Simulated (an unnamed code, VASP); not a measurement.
ZnSn2N2: VASP beside the unnamed code

```
Zn Sn N
1.0
     5.76420   -0.06865   -0.00244
     2.33218    4.78301   -0.00667
     0.00383    0.00633    6.74351
Zn Sn N
2 4 4
Direct
  0.80977 0.61618 0.24985
  0.60883 0.50345 0.75003
  0.01250 0.06373 0.24999
  0.00537 0.99625 0.75003
  0.47486 0.14222 0.50318
  0.47477 0.14236 0.99688
  0.42297 0.91479 0.25000
  0.40488 0.90028 0.75002
  0.89297 0.86110 0.02285
  0.89307 0.86113 0.47716
```

Change from the starting cell: the structure that the rattled cell fell into.

Alike in both runs: functional PBE; k mesh 4 × 4 × 2; occupations gaussian, width 0.1 eV; no spin polarisation.

The unnamed code relaxed the structure, and its values are those at the end. VASP's run is a single point on that final structure, the one shown.

```csv
,VASP,unnamed code
version,VASP 6.6.1,unnamed code
potentials or method,"VASP PAW PBE potentials, release 64 (Zn, Sn_d, N)","scalar-relativistic, plane waves, PAW"
plane-wave cutoff (eV),520,420
valence electrons in the cell,100,100
```

The unnamed code gave:

| Quantity | Value |
| --- | --- |
| gap on the k mesh at the Fermi level (eV) | 0.23 |
| least direct gap on the mesh (eV) | 0.54 |
| pressure (GPa) | 0.0 |
| rms of the force components (eV/Å) | 0.008 |

Task: What did VASP give for the same quantities?

Result: gap on the k mesh at the Fermi level (eV): 0.23; least direct gap on the mesh (eV): 0.53; pressure (GPa): 0.2; rms of the force components (eV/Å): 0.021.

The functional is the same, so the differences come from potentials, cutoffs and numerics.

The k mesh is coarse, so the values compare programs but aren't converged.

How long it took:

|  | VASP | unnamed code |
| --- | --- | --- |
| wall time | not given | 225 s |
| run on | 1 core | 1 thread |
| processor | virtual AMD Turin | Intel Xeon 6975P-C (Granite Rapids) |
| launch command | `mpirun -np 1 vasp_std > vasp.out` | `dft run input.yaml --threads 1 --pin off --max-ram 2560MiB --backend cpu --events-out ev --progress --plain --runs-dir out` |

Each run was timed once on a shared host, so it is rough. The unnamed code's time covers its whole relaxation, of 19 steps. The unnamed code was a development build.
